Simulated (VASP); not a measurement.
# GaP (F-43m) in VASP: notebook, part 2 of 2

VASP 6.6.1. The steps go on from the part before.

### 3 Single point, LDA

This run uses another cell than the first one, of 19.59 Å³/atom.

INCAR reads:

```
PREC = Accurate ; ENCUT = 500
EDIFF = 1E-6 ; ISMEAR = 0
SIGMA = 0.02 ; LREAL = False
LASPH = True ; NELM = 120
ALGO = Normal ; ISIF = 2
LWAVE = False ; LCHARG = False
GGA = CA ; NBANDS = 16
GGA_COMPAT = False
```

KPOINTS reads:

```
regular mesh
0
Gamma
  10 10 10
```

POSCAR reads:

```
GaP
1.0
    0.0000000000      2.6957062699      2.6957062699
    2.6957062699      0.0000000000      2.6957062699
    2.6957062699      2.6957062699      0.0000000000
Ga P
1 1
Direct
    0.0000000000      0.0000000000      0.0000000000
    0.2500000000      0.2500000000      0.2500000000
```

Potentials or basis: VASP PAW LDA potentials, release 64 (Ga_d, P).

Run with:

```
> cat potpaw_LDA.64/Ga_d/POTCAR potpaw_LDA.64/P/POTCAR > POTCAR
> mpirun -np 1 vasp_std > vasp.out
```

OUTCAR:

```text
PREC = Accurate
   ENCUT = 500
   EDIFF = 1E-6
   ISMEAR = 0
   LREAL = False
   LASPH = True
   NELM = 120
   ISIF = 2
   GGA = CA

 ion  position               nearest neighbor table
   1  0.000  0.000  0.000-   2 2.33   2 2.33   2 2.33   2 2.33
   2  0.250  0.250  0.250-   1 2.33   1 2.33   1 2.33   1 2.33

  LATTYP: Found a face centered cubic cell.
 ALAT       =     5.3914125398

  Lattice vectors:

 A1 = (   0.0000000000,   2.6957062699,   2.6957062699)
 A2 = (   2.6957062699,   0.0000000000,   2.6957062699)
 A3 = (   2.6957062699,   2.6957062699,   0.0000000000)

Analysis of symmetry for initial positions (statically):
=====================================================================
 Subroutine PRICEL returns:
 Original cell was already a primitive cell.

 Routine SETGRP: Setting up the symmetry group for a
 face centered cubic supercell.

 Subroutine GETGRP returns: Found 24 space group operations
 (whereof 24 operations were pure point group operations)
 out of a pool of 48 trial point group operations.

The static configuration has the point symmetry T_d .

Analysis of symmetry for dynamics (positions and initial velocities):
=====================================================================
 Subroutine PRICEL returns:
 Original cell was already a primitive cell.

 Routine SETGRP: Setting up the symmetry group for a
 face centered cubic supercell.

 Subroutine GETGRP returns: Found 24 space group operations
 (whereof 24 operations were pure point group operations)
 out of a pool of 48 trial point group operations.

The dynamic configuration has the point symmetry T_d .

 Subroutine INISYM returns: Found 24 space group operations
 (whereof 24 operations are pure point group operations),
 and found     1 'primitive' translations

----------------------------------------------------------------------------------------

                                     Primitive cell

  volume of cell :      39.1785

  direct lattice vectors                    reciprocal lattice vectors
     0.000000000  2.695706270  2.695706270    -0.185480149  0.185480149  0.185480149
     2.695706270  0.000000000  2.695706270     0.185480149 -0.185480149  0.185480149
     2.695706270  2.695706270  0.000000000     0.185480149  0.185480149 -0.185480149

  length of vectors
     3.812304367  3.812304367  3.812304367     0.321261041  0.321261041  0.321261041

  position of ions in fractional coordinates (direct lattice)
     0.000000000  0.000000000  0.000000000
     0.250000000  0.250000000  0.250000000

  ion indices of the primitive-cell ions
   primitive index   ion index
                 1           1
                 2           2

----------------------------------------------------------------------------------------

 KPOINTS: regular mesh

Automatic generation of k-mesh.
 Grid dimensions read from file:
 generate k-points for:   10   10   10

 Generating k-lattice:

  Cartesian coordinates                     Fractional coordinates (reciprocal lattice)
    -0.018548015  0.018548015  0.018548015     0.100000000  0.000000000  0.000000000
     0.018548015 -0.018548015  0.018548015     0.000000000  0.100000000  0.000000000
     0.018548015  0.018548015 -0.018548015     0.000000000  0.000000000  0.100000000

  Length of vectors
     0.032126104  0.032126104  0.032126104

  Shift w.r.t. Gamma in fractional coordinates (k-lattice)
     0.000000000  0.000000000  0.000000000

 Subroutine IBZKPT returns following result:
 ===========================================

 Found     47 irreducible k-points:

 Following reciprocal coordinates:
            Coordinates               Weight
  0.000000  0.000000  0.000000      1.000000
  0.100000  0.000000  0.000000      8.000000
  0.200000  0.000000  0.000000      8.000000
  0.300000  0.000000  0.000000      8.000000
  0.400000  0.000000  0.000000      8.000000
  0.500000  0.000000  0.000000      4.000000
[... 16 lines left out ...]
  0.300000  0.300000  0.000000      6.000000
  0.400000  0.300000  0.000000     24.000000
 [... further k-points ...]
   k-points           NKPTS =     47   k-points in BZ     NKDIM =     47   number of bands    NBANDS=     16
   number of dos      NEDOS =    301   number of ions     NIONS =      2
   total plane-waves  NPLWV =  21952
   dimension x,y,z NGX =    28 NGY =   28 NGZ =   28
   dimension x,y,z NGXF=    56 NGYF=   56 NGZF=   56
   ions per type =               1   1
   NGX,Y,Z   is equivalent  to a cutoff of  12.21, 12.21, 12.21 a.u.
   NGXF,Y,Z  is equivalent  to a cutoff of  24.42, 24.42, 24.42 a.u.
 SYSTEM =  unknown system
   PREC   = accura    normal or accurate (medium, high low for compatibility)
   ISTART =      0    job   : 0-new  1-cont  2-samecut
   ICHARG =      2    charge: 1-file 2-atom 10-const
   ISPIN  =      1    spin polarized calculation?
   LNONCOLLINEAR =      F non collinear calculations
   LSORBIT =      F    spin-orbit coupling
   LASPH  =      T    aspherical Exc in radial PAW
   ENCUT  =  500.0 eV  36.75 Ry    6.06 a.u.   6.95  6.95  6.95*2*pi/ulx,y,z
   NELM   =    120;   NELMIN=  2; NELMDL= -5     # of ELM steps
   EDIFF  = 0.1E-05   stopping-criterion for ELM
   LREAL  =      F    real-space projection
   EDIFFG = 0.1E-04   stopping-criterion for IOM
   NSW    =      0    number of steps for IOM
   IBRION =     -1    ionic relax: 0-MD 1-quasi-New 2-CG
   NFREE  =      0    steps in history (QN), initial steepest desc. (CG)
   ISIF   =      2    stress and relaxation
   ISYM   =      2    0-nonsym 1-usesym 2-fastsym
   POTIM  = 0.5000    time-step for ionic-motion
   TEBEG  =    0.0;   TEEND  =   0.0 temperature during run
   PSTRESS=    0.0 pullay stress
   NELECT =      18.0000    total number of electrons
   NUPDOWN=      -1.0000    fix difference up-down
   EMIN   =  10.00;   EMAX   =-10.00  energy-range for DOS
   EFERMI =   0.00;   METHOD = LEGACY
   ISMEAR =     0;   SIGMA  =   0.02  broadening in eV -4-tet -1-fermi 0-gaus
   EFERMI_NEDOS =   21; number of points for ismear=-14 and -15
   IALGO  =     38    algorithm
   IMIX   =      4    mixing-type and parameters
     AMIX     =   0.40;   BMIX     =  1.00
     AMIX_MAG =   1.60;   BMIX_MAG =  1.00
  volume/ion in A,a.u.               =      19.59       132.19
  Fermi-wavevector in a.u.,A,eV,Ry     =   1.263232  2.387162 21.711564  1.595755
  Thomas-Fermi vector in A             =   2.396599
   LORBIT       =      0    0 simple, 1 ext, 2 COOP (PROOUT), +10 PAW based schemes
   GGA     = CA    functional components
   LHFCALC =     F    Hartree Fock is set to
   AEXX    =    0.0000 exact exchange contribution
   IVDW    =     0    specifies the selected vdW correction
   LEPSILON=     F    determine dielectric tensor
   LRPA    =     F    only Hartree local field effects (RPA)
 non-spin polarized calculation
 Gauss-broadening in eV      SIGMA  =   0.02
  energy-cutoff  :      500.00
  volume of cell :       39.18
 maximum number of plane-waves:      1010
   NGX = 13   NGY = 13   NGZ = 13

 number of electron      17.9999998 magnetization

 Free energy of the ion-electron system (eV)
  ---------------------------------------------------
  ext. energy  EPLUGINS =         0.00000000
  ---------------------------------------------------
  free energy    TOTEN  =       -10.45298448 eV

  energy without entropy =      -10.45298448  energy(sigma->0) =      -10.45298448

 E-fermi :   4.9847     XC(G=0): -10.3109

 val. band max:        4.8465076476   @ k =   0.0000   0.0000   0.0000
 cond. band min:       6.2475714842   @ k =   0.4000   0.4000   0.0000
 fundamental gap:      1.4010638366
 Fermi energy:         4.9847484168

 k-point     1 :       0.0000    0.0000    0.0000
  band No.  band energies     occupation
      1      -9.9177      2.00000
      2      -9.9177      2.00000
      3      -9.9177      2.00000
      4      -9.8093      2.00000
      5      -9.8093      2.00000
      6      -7.9132      2.00000
[... 8 lines left out ...]
     15      14.6913      0.00000
     16      14.6913      0.00000

 k-point     2 :       0.1000    0.0000    0.0000
  band No.  band energies     occupation
      1      -9.9273      2.00000
      2      -9.9143      2.00000
      3      -9.9143      2.00000
      4      -9.8094      2.00000
      5      -9.8094      2.00000
      6      -7.7775      2.00000
[... 8 lines left out ...]
     15      14.1759      0.00000
     16      14.1759      0.00000
[... 387 lines left out ...]
      5      -9.7935      2.00000
      6      -6.3868      2.00000
[... 8 lines left out ...]
     15      16.0544      0.00000
     16      18.6625      0.00000

 k-point    24 :       0.4000    0.3000    0.0000
  band No.  band energies     occupation
      1     -10.0189      2.00000
      2      -9.8655      2.00000
      3      -9.8630      2.00000
      4      -9.8372      2.00000
      5      -9.7912      2.00000
      6      -5.8353      2.00000
[... 8 lines left out ...]
     15      16.7271      0.00000
     16      18.6872      0.00000

 [... further k-points ...]
[... 5 lines left out ...]
  --------------------------------------------------------------------------------------
  -------------------------------------------------------------------------------------
  Total        0.0170487      0.0170487      0.0170487      0.0000000      0.0000000      0.0000000
  in kB        0.6971955      0.6971955      0.6971955      0.0000000      0.0000000      0.0000000
  external PRESSURE =       0.6971955 kB  Pullay stress =       0.0000000 kB

 VOLUME and BASIS-vectors are now :
 -----------------------------------------------------------------------------
  energy-cutoff  :      500.00
  volume of cell :       39.18
      direct lattice vectors                 reciprocal lattice vectors
     0.000000000  2.695706270  2.695706270    -0.185480149  0.185480149  0.185480149
     2.695706270  0.000000000  2.695706270     0.185480149 -0.185480149  0.185480149
     2.695706270  2.695706270  0.000000000     0.185480149  0.185480149 -0.185480149

 POSITION                                       TOTAL-FORCE (eV/Angst)
 -----------------------------------------------------------------------------------
      0.00000      0.00000      0.00000         0.000000      0.000000      0.000000
      1.34785      1.34785      1.34785        -0.000000     -0.000000     -0.000000
 -----------------------------------------------------------------------------------
    total drift:                                0.000000      0.000000      0.000000

  FREE ENERGIE OF THE ION-ELECTRON SYSTEM (eV)
  ---------------------------------------------------
  free  energy   TOTEN  =       -10.4529844786 eV

  energy  without entropy=      -10.4529844786  energy(sigma->0) =      -10.45298448
```

OSZICAR:

```text
N       E                     dE             d eps       ncg     rms          rms(c)
DAV:   1     0.757937856836E+02    0.75794E+02   -0.87174E+03  1576   0.159E+03
DAV:   2    -0.473144536786E+01   -0.80525E+02   -0.76128E+02  1664   0.297E+02
DAV:   3    -0.106877230624E+02   -0.59563E+01   -0.59345E+01  1936   0.639E+01
DAV:   4    -0.107848119227E+02   -0.97089E-01   -0.97072E-01  1808   0.879E+00
DAV:   5    -0.107864325214E+02   -0.16206E-02   -0.16204E-02  1976   0.978E-01    0.449E+00
DAV:   6    -0.105082359360E+02    0.27820E+00   -0.36637E-01  2328   0.106E+01    0.290E+00
DAV:   7    -0.104577208287E+02    0.50515E-01   -0.89149E-02  2088   0.210E+00    0.108E+00
DAV:   8    -0.104530230206E+02    0.46978E-02   -0.11696E-02  1688   0.119E+00    0.211E-01
DAV:   9    -0.104529803583E+02    0.42662E-04   -0.10234E-03  2264   0.408E-01    0.632E-02
DAV:  10    -0.104529785737E+02    0.17846E-05   -0.54945E-05  2232   0.883E-02    0.265E-02
DAV:  11    -0.104529847387E+02   -0.61650E-05   -0.94678E-06  1888   0.446E-02    0.850E-03
DAV:  12    -0.104529844786E+02    0.26009E-06   -0.49552E-07  1352   0.781E-03
   1 F= -.10452984E+02 E0= -.10452984E+02  d E =-.603298E-25
```

stdout:

```text
POSCAR found type information on POSCAR GaP
 POSCAR found :  2 types and       2 ions
 scaLAPACK will be used
 LDA part: xc-table for (Slater(with rela. corr.)+CA(PZ))
 , standard interpolation
 POSCAR, INCAR and KPOINTS ok, starting setup
 FFT: planning ... GRIDC
 FFT: planning ... GRID_SOFT
 FFT: planning ... GRID
 WAVECAR not read
 entering main loop
```

It took 21 s on 1 thread of Intel Xeon 8481C, shared host; peak memory 0.15 GiB.

What came out:

| Item | Value |
| --- | --- |
| Free energy | -10.4530 eV |
| Pressure | 0.1 GPa |
| Band gap on the k mesh | 1.40 eV (least direct gap 1.91 eV) |

Levels at points of the mesh, in eV from the valence-band top:
| k point | band 5 | band 6 | band 7 | band 8 | band 9 | band 10 | band 11 | band 12 | band 13 | band 14 |
| --- | --- | --- | --- | --- | --- | --- | --- | --- | --- | --- |
| (0.00, 0.00, 0.00) | -14.66 | -12.76 | 0.00 | 0.00 | 0.00 | 1.91 | 3.78 | 3.78 | 3.78 | 8.64 |
| (0.50, 0.00, 0.00) | -14.65 | -10.57 | -6.90 | -1.18 | -1.18 | 1.62 | 4.62 | 4.62 | 8.11 | 10.88 |
| (0.50, 0.50, 0.00) | -14.63 | -9.60 | -6.99 | -2.82 | -2.82 | 1.43 | 1.65 | 10.70 | 10.70 | 11.27 |
